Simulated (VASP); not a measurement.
Crystal: MgSe.

```xyz
2
Lattice="0.0000 2.7255 2.7255 2.7255 0.0000 2.7255 2.7255 2.7255 0.0000" Properties=species:S:1:pos:R:3 pbc="T T T"
Se    2.7255    2.7255    2.7255
Mg    0.0000    0.0000    0.0000
```

Base run:

```yaml
Program: VASP 6.6.1
Functional: PBE
Potentials_or_basis: VASP PAW PBE potentials, release 64 (Se, Mg)
Cutoff: 600 eV
k_mesh: 8 × 8 × 8
Occupations: fermi-dirac, width 0.05 eV
Spin: no spin polarisation
```

Its results: band gap on the k mesh 1.80 eV, indirect (least direct gap 2.60 eV); pressure 1.9 GPa.

Q: After a change of settings the same cell gave: band gap on the k mesh 2.46 eV, indirect (least direct gap 3.50 eV); pressure 0.5 GPa. Which change was it?
A. functional from PBE to LDA; potentials or basis from VASP PAW PBE potentials, release 64 (Se, Mg) to VASP PAW LDA potentials, release 64 (Se, Mg)
B. functional from PBE to r2SCAN; cutoff from 600 eV to 660 eV
C. k mesh from 8 × 8 × 8 to 3 × 3 × 3; occupations from fermi-dirac, width 0.05 eV to fermi-dirac, width 0.02 eV
D. occupations from fermi-dirac, width 0.05 eV to gaussian, width 0.028 eV

A: B.

r2SCAN gives the wider gap, since meta-GGAs in the generalised Kohn-Sham scheme recover part of the derivative discontinuity.

Caveats: the PAW data sets were made with another functional, which shifts forces and pressure a little (some runs).

Wall times with 2 atoms in the input: LDA single point, 11 s; PBE single point (8 runs), 6.3 to 26 s each; r2SCAN single point, 52 s. They ran on one MPI rank of various AMD EPYC and Intel Xeon processors. Launch command: `mpirun -np 1 vasp_std > vasp.out`. This isn't a like-for-like benchmark. The hosts were shared with other jobs.
